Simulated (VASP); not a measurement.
# C (P6_3/mmc) in VASP: single point with LDA

Aim: the single point of C with LDA.

All numbers are computed with VASP 6.6.1; they aren't measurements. Logs are shortened: lines on timing, memory, paths and dates and some standing lists are left out, and cuts for length are marked.

## 1. The cell of the first run

It takes space group P6_3/mmc (No. 194, hexagonal). The conventional cell has a = 1.718 Å, b = 1.718 Å, c = 6.132 Å, α = 90.00°, β = 90.00°, γ = 120.00°. Within 2.3 Å of C (site symmetry -6m2) lie 6 C at 1.72 Å.

## 2. Single point, LDA (7.83 Å³/atom)

The input, INCAR:

```
PREC = Accurate
ENCUT = 600
EDIFF = 1E-6
ISMEAR = -1
SIGMA = 0.1
LREAL = F
LASPH = T
NELM = 120
ALGO = Normal
ISIF = 2
LWAVE = F
LCHARG = T
GGA = CA
LELF = T
LVHAR = T
NBANDS = 11
GGA_COMPAT = F
```

The input, KPOINTS:

```
Automatic mesh
0
Gamma
  24 24 6
```

The input, POSCAR:

```
C
1.0
    1.7176779583      0.0000000000      0.0000000000
   -0.8588389791      1.4875527474      0.0000000000
    0.0000000000      0.0000000000      6.1319698009
C
2
Direct
    0.3333333333      0.6666666667      0.2500000000
    0.6666666667      0.3333333333      0.7500000000
```

Potentials or basis: VASP PAW LDA potentials, release 64 (C).

Launch:

```console
> cat potpaw_LDA.64/C/POTCAR > POTCAR
> mpirun -np 1 vasp_std > vasp.out
```

OUTCAR:

```text
PREC = Accurate
   ENCUT = 600
   EDIFF = 1E-6
   ISMEAR = -1
   LREAL = F
   LASPH = T
   NELM = 120
   ISIF = 2
   GGA = CA

 ion  position               nearest neighbor table
   1  0.333  0.667  0.250-
   2  0.667  0.333  0.750-

  LATTYP: Found a hexagonal cell.
 ALAT       =     1.7176779583
 C/A-ratio  =     3.5699181976

  Lattice vectors:

 A1 = (   1.7176779583,   0.0000000000,   0.0000000000)
 A2 = (  -0.8588389791,   1.4875527474,   0.0000000000)
 A3 = (   0.0000000000,   0.0000000000,   6.1319698009)

Analysis of symmetry for initial positions (statically):
=====================================================================
 Subroutine PRICEL returns:
 Original cell was already a primitive cell.

 Routine SETGRP: Setting up the symmetry group for a
 hexagonal supercell.

 Subroutine GETGRP returns: Found 24 space group operations
 (whereof 12 operations were pure point group operations)
 out of a pool of 24 trial point group operations.

The static configuration has the point symmetry D_3d.
 The point group associated with its full space group is D_6h.

Analysis of symmetry for dynamics (positions and initial velocities):
=====================================================================
 Subroutine PRICEL returns:
 Original cell was already a primitive cell.

 Routine SETGRP: Setting up the symmetry group for a
 hexagonal supercell.

 Subroutine GETGRP returns: Found 24 space group operations
 (whereof 12 operations were pure point group operations)
 out of a pool of 24 trial point group operations.

The dynamic configuration has the point symmetry D_3d.
 The point group associated with its full space group is D_6h.

 Subroutine INISYM returns: Found 24 space group operations
 (whereof 12 operations are pure point group operations),
 and found     1 'primitive' translations

----------------------------------------------------------------------------------------

                                     Primitive cell

  volume of cell :      15.6680

  direct lattice vectors                    reciprocal lattice vectors
     1.717677958  0.000000000  0.000000000     0.582181308  0.336122535  0.000000000
    -0.858838979  1.487552747  0.000000000     0.000000000  0.672245069  0.000000000
     0.000000000  0.000000000  6.131969801     0.000000000  0.000000000  0.163079733

  length of vectors
     1.717677958  1.717677958  6.131969801     0.672245069  0.672245069  0.163079733

  position of ions in fractional coordinates (direct lattice)
     0.333333333  0.666666667  0.250000000
     0.666666667  0.333333333  0.750000000

  ion indices of the primitive-cell ions
   primitive index   ion index
                 1           1
                 2           2

----------------------------------------------------------------------------------------

 KPOINTS: Automatic mesh

Automatic generation of k-mesh.
 Grid dimensions read from file:
 generate k-points for:   24   24    6

 Generating k-lattice:

  Cartesian coordinates                     Fractional coordinates (reciprocal lattice)
     0.024257554  0.014005106  0.000000000     0.041666667 -0.000000000  0.000000000
     0.000000000  0.028010211  0.000000000     0.000000000  0.041666667  0.000000000
     0.000000000  0.000000000  0.027179956     0.000000000  0.000000000  0.166666667

  Length of vectors
     0.028010211  0.028010211  0.027179956

  Shift w.r.t. Gamma in fractional coordinates (k-lattice)
     0.000000000  0.000000000  0.000000000

 Subroutine IBZKPT returns following result:
 ===========================================

 Found    244 irreducible k-points:

 Following reciprocal coordinates:
            Coordinates               Weight
  0.000000  0.000000  0.000000      1.000000
  0.041667  0.000000  0.000000      6.000000
  0.083333  0.000000  0.000000      6.000000
  0.125000  0.000000  0.000000      6.000000
  0.166667 -0.000000  0.000000      6.000000
  0.208333 -0.000000  0.000000      6.000000
[... 16 lines left out ...]
  0.416667  0.041667  0.000000     12.000000
  0.458333  0.041667  0.000000     12.000000
 [... further k-points ...]
   k-points           NKPTS =    244   k-points in BZ     NKDIM =    244   number of bands    NBANDS=     11
   number of dos      NEDOS =    301   number of ions     NIONS =      2
   total plane-waves  NPLWV =   9800
   dimension x,y,z NGX =    14 NGY =   14 NGZ =   50
   dimension x,y,z NGXF=    28 NGYF=   28 NGZF=  100
   ions per type =               2
   NGX,Y,Z   is equivalent  to a cutoff of  13.55, 13.55, 13.56 a.u.
   NGXF,Y,Z  is equivalent  to a cutoff of  27.10, 27.10, 27.11 a.u.
 SYSTEM =  unknown system
   PREC   = accura    normal or accurate (medium, high low for compatibility)
   ISTART =      0    job   : 0-new  1-cont  2-samecut
   ICHARG =      2    charge: 1-file 2-atom 10-const
   ISPIN  =      1    spin polarized calculation?
   LNONCOLLINEAR =      F non collinear calculations
   LSORBIT =      F    spin-orbit coupling
   LASPH  =      T    aspherical Exc in radial PAW
   ENCUT  =  600.0 eV  44.10 Ry    6.64 a.u.   3.43  3.43 12.25*2*pi/ulx,y,z
   NELM   =    120;   NELMIN=  2; NELMDL= -5     # of ELM steps
   EDIFF  = 0.1E-05   stopping-criterion for ELM
   LREAL  =      F    real-space projection
   EDIFFG = 0.1E-04   stopping-criterion for IOM
   NSW    =      0    number of steps for IOM
   IBRION =     -1    ionic relax: 0-MD 1-quasi-New 2-CG
   NFREE  =      0    steps in history (QN), initial steepest desc. (CG)
   ISIF   =      2    stress and relaxation
   ISYM   =      2    0-nonsym 1-usesym 2-fastsym
   POTIM  = 0.5000    time-step for ionic-motion
   TEBEG  =    0.0;   TEEND  =   0.0 temperature during run
   PSTRESS=    0.0 pullay stress
   NELECT =       8.0000    total number of electrons
   NUPDOWN=      -1.0000    fix difference up-down
   EMIN   =  10.00;   EMAX   =-10.00  energy-range for DOS
   EFERMI =   0.00;   METHOD = LEGACY
   ISMEAR =    -1;   SIGMA  =   0.10  broadening in eV -4-tet -1-fermi 0-gaus
   EFERMI_NEDOS =   21; number of points for ismear=-14 and -15
   IALGO  =     38    algorithm
   IMIX   =      4    mixing-type and parameters
     AMIX     =   0.40;   BMIX     =  1.00
     AMIX_MAG =   1.60;   BMIX_MAG =  1.00
  volume/ion in A,a.u.               =       7.83        52.87
  Fermi-wavevector in a.u.,A,eV,Ry     =   1.308479  2.472667 23.294773  1.712118
  Thomas-Fermi vector in A             =   2.439143
   LORBIT       =      0    0 simple, 1 ext, 2 COOP (PROOUT), +10 PAW based schemes
   GGA     = CA    functional components
   LHFCALC =     F    Hartree Fock is set to
   AEXX    =    0.0000 exact exchange contribution
   IVDW    =     0    specifies the selected vdW correction
   LEPSILON=     F    determine dielectric tensor
   LRPA    =     F    only Hartree local field effects (RPA)
 non-spin polarized calculation
  energy-cutoff  :      600.00
  volume of cell :       15.67
 maximum number of plane-waves:       540
 NGX is ok and might be reduce to    14

 number of electron       8.0000000 magnetization

 Free energy of the ion-electron system (eV)
  ---------------------------------------------------
  ext. energy  EPLUGINS =         0.00000000
  ---------------------------------------------------
  free energy    TOTEN  =       -12.36590347 eV

  energy without entropy =      -12.34581736  energy(sigma->0) =      -12.35586042

 E-fermi :   6.8560     XC(G=0): -11.7893

 val. band max:        6.8540749411   @ k =   0.2500   0.1667   0.1667
 cond. band min:       6.8579549107   @ k =   0.2500   0.2500   0.0000
 fundamental gap:      0.0038799697
 Fermi energy:         6.8559621795

 k-point     1 :       0.0000    0.0000    0.0000
  band No.  band energies     occupation
      1     -14.5485      2.00000
      2     -13.9919      2.00000
      3      -3.1802      2.00000
      4      -0.0242      2.00000
      5      10.8202      0.00000
      6      19.5640      0.00000
      7      22.6714      0.00000
      8      22.6714      0.00000
      9      22.6825      0.00000
     10      22.6825      0.00000
     11      28.0220      0.00000

 k-point     2 :       0.0417    0.0000    0.0000
  band No.  band energies     occupation
      1     -14.4598      2.00000
      2     -13.9057      2.00000
      3      -3.0716      2.00000
      4       0.0783      2.00000
      5      10.9134      0.00000
      6      19.6517      0.00000
      7      22.3105      0.00000
      8      22.4239      0.00000
      9      22.5120      0.00000
     10      22.5262      0.00000
     11      28.2395      0.00000

 k-point     3 :       0.0833    0.0000    0.0000
  band No.  band energies     occupation
      1     -14.1943      2.00000
      2     -13.6474      2.00000
      3      -2.7465      2.00000
      4       0.3846      2.00000
      5      11.1885      0.00000
      6      19.9115      0.00000
      7      21.3235      0.00000
      8      21.6611      0.00000
      9      22.0623      0.00000
     10      22.0829      0.00000
     11      28.7929      0.00000

 k-point     4 :       0.1250    0.0000    0.0000
  band No.  band energies     occupation
      1     -13.7525      2.00000
      2     -13.2175      2.00000
      3      -2.2067      2.00000
      4       0.8919      2.00000
      5      11.6276      0.00000
      6      19.8602      0.00000
      7      20.3331      0.00000
      8      20.4454      0.00000
      9      21.3947      0.00000
     10      21.4216      0.00000
     11      29.5314      0.00000
[... 239 lines left out ...]
 k-point    22 :       0.3750    0.0417    0.0000
  band No.  band energies     occupation
      1      -6.8691      2.00000
      2      -6.5346      2.00000
      3       5.2787      2.00000
      4       5.5278      2.00000
      5       5.9460      1.99978
      6       8.0423      0.00001
      7      16.3028      0.00000
      8      16.3539      0.00000
      9      21.2460      0.00000
     10      22.0525      0.00000
     11      24.9808      0.00000

 k-point    23 :       0.4167    0.0417    0.0000
  band No.  band energies     occupation
      1      -5.4877      2.00000
      2      -5.2273      2.00000
      3       3.3659      2.00000
      4       3.6385      2.00000
      5       7.4715      0.00423
      6       9.0507      0.00000
      7      15.9937      0.00000
      8      16.0444      0.00000
      9      20.6853      0.00000
     10      23.3171      0.00000
     11      23.3851      0.00000

 k-point    24 :       0.4583    0.0417    0.0000
  band No.  band energies     occupation
      1      -4.4547      2.00000
      2      -4.3139      2.00000
      3       2.1000      2.00000
      4       2.3883      2.00000
      5       8.5909      0.00000
      6       9.5134      0.00000
      7      15.8354      0.00000
      8      15.8875      0.00000
      9      19.6978      0.00000
     10      22.4774      0.00000
     11      25.6004      0.00000

 [... further k-points ...]

------------------------ aborting loop because EDIFF is reached ----------------------------------------

  FORCE on cell =-STRESS in cart. coord.  units (eV):
  Direction    XX          YY          ZZ          XY          YZ          ZX
  --------------------------------------------------------------------------------------
  -------------------------------------------------------------------------------------
  Total       -1.1470638     -1.1470638     -0.0930121     -0.0000000      0.0000000      0.0000000
  in kB     -117.2962280   -117.2962280     -9.5112090     -0.0000000      0.0000000      0.0000000
  external PRESSURE =     -81.3678883 kB  Pullay stress =       0.0000000 kB

 VOLUME and BASIS-vectors are now :
 -----------------------------------------------------------------------------
  energy-cutoff  :      600.00
  volume of cell :       15.67
      direct lattice vectors                 reciprocal lattice vectors
     1.717677958  0.000000000  0.000000000     0.582181308  0.336122535  0.000000000
    -0.858838979  1.487552747  0.000000000     0.000000000  0.672245069  0.000000000
     0.000000000  0.000000000  6.131969801     0.000000000  0.000000000  0.163079733

 POSITION                                       TOTAL-FORCE (eV/Angst)
 -----------------------------------------------------------------------------------
     -0.00000      0.99170      1.53299        -0.000000      0.000000      0.000000
      0.85884      0.49585      4.59898         0.000000     -0.000000      0.000000
 -----------------------------------------------------------------------------------
    total drift:                               -0.000000      0.000000      0.000000

  FREE ENERGIE OF THE ION-ELECTRON SYSTEM (eV)
  ---------------------------------------------------
  free  energy   TOTEN  =       -12.3659034713 eV

  energy  without entropy=      -12.3458173623  energy(sigma->0) =      -12.35586042
```

It took 22 s on 1 thread of Intel Xeon (Emerald Rapids), shared host; peak memory 0.15 GiB.

Results:

- Free energy: -12.3659 eV
- Pressure: -8.1 GPa
- Band gap on the k mesh: zero (bands 4 and 5 overlap by 2.25 eV)

Stress tensor (GPa, compression positive):
```
-11.73   0.00   0.00
  0.00 -11.73   0.00
  0.00   0.00  -0.95
```

Levels at points of the mesh, in eV from the Fermi level:
```
           k point  band 1  band 2  band 3  band 4  band 5  band 6  band 7  band 8  band 9
(0.00, 0.00, 0.00)  -21.40  -20.85  -10.04   -6.88    3.96   12.71   15.82   15.82   15.83
(0.50, 0.00, 0.00)  -11.22  -11.12   -4.97   -4.68    1.87    2.63    9.36    9.41   12.62
(0.00, 0.00, 0.50)  -21.14  -21.14   -8.66   -8.66    7.67    7.67   15.82   15.82   15.82
(0.50, 0.00, 0.50)  -11.17  -11.17   -4.84   -4.84    2.29    2.29    9.38    9.38   13.33
```

Caveat: the stress differs along the axes, from -12 to -1 GPa.
